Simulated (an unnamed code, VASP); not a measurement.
# GaAs in VASP and in the unnamed code

POSCAR

```
GaAs
1.0
    0.0000000000      2.8330850947      2.8330850947
    2.9132614029      0.0000000000      2.8330850947
    2.9132614029      2.8330850947      0.0000000000
Ga As
1 1
Direct
    0.0000000000      0.0000000000      0.0000000000
    0.2500000000      0.2500000000      0.2500000000
```

INCAR.step1

```
SYSTEM = GaAs
PREC = Accurate
ENCUT = 520
EDIFF = 1E-5
ISMEAR = 0
SIGMA = 0.01
LREAL = .False.
LASPH = .True.
NELM = 100
ALGO = Normal
ISIF = 2
LWAVE = .True.
GGA = PE
NBANDS = 16
KPAR = 4
```

The input INCAR.step2:

```
SYSTEM = GaAs
PREC = Accurate
ENCUT = 520
EDIFF = 1E-7
ISMEAR = 0
SIGMA = 0.01
LREAL = .False.
LASPH = .True.
NELM = 100
ALGO = Normal
ISIF = 2
LWAVE = .False.
LCHARG = .True.
GGA = PE
LHFCALC = .True.
HFSCREEN = 0.2079
PRECFOCK = Normal
LVHAR = .True.
ISTART = 1
NBANDS = 16
KPAR = 4
```

File KPOINTS:

```
Automatic mesh
0
Gamma
  6 6 6
  0 0 0
```

Input for the unnamed code:

```yaml
crystal:
  lattice:
    - [0.0, 2.8330850947, 2.8330850947]
    - [2.9132614029, 0.0, 2.8330850947]
    - [2.9132614029, 2.8330850947, 0.0]
  atoms:
    - { symbol: Ga, position: [0.0, 0.0, 0.0] }
    - { symbol: As, position: [0.25, 0.25, 0.25] }
kpoints:
  mp_grid: { grid: [6, 6, 6] }
  band_path:
    path:
      - [0.0, 0.0, 0.0]
      - [-0.5, -0.5, 0.0]
      - [-0.375, -0.375, 0.25]
      - [-0.375, 0.0, 0.375]
      - [0.0, 0.0, 0.5]
      - [-0.5, -0.25, 0.25]
    npoints: 1
hamiltonian:
  xc: hse06
scf:
  occupations: { method: fixed }
  n_extra_bands: 4
output:
  forces: true
  stress: true
  eigenvalues: true
```

Change from the starting cell: uniaxial_x strain +2.8%.

Alike in both runs: task single point; functional HSE06; k mesh 6 × 6 × 6; no spin polarisation.

```csv
,VASP,unnamed code
version,VASP 6.6.1,unnamed code
potentials or method,"VASP PAW PBE potentials, release 64 (Ga_d, As)","plane waves, PAW"
plane-wave cutoff (eV),520,420
occupations,"gaussian, width 0.01 eV",fixed
valence electrons in the cell,18,28
```

VASP gave:

- gap on the k mesh at the Fermi level (eV): 1.06
- pressure (GPa): -1.5
- traceless stress, the component that is largest in VASP (GPa): -1.32

Task: Which values does the unnamed code return?

Result: gap on the k mesh at the Fermi level (eV): 1.06; pressure (GPa): -1.4; traceless stress, the component that is largest in VASP (GPa): -1.32.

VASP's potentials hold 18 valence electrons a cell and the unnamed code's 28, so a difference there can come from the potentials and not from the codes. The unnamed code's warnings: stress exchange threshold loose, stress scf threshold loose.
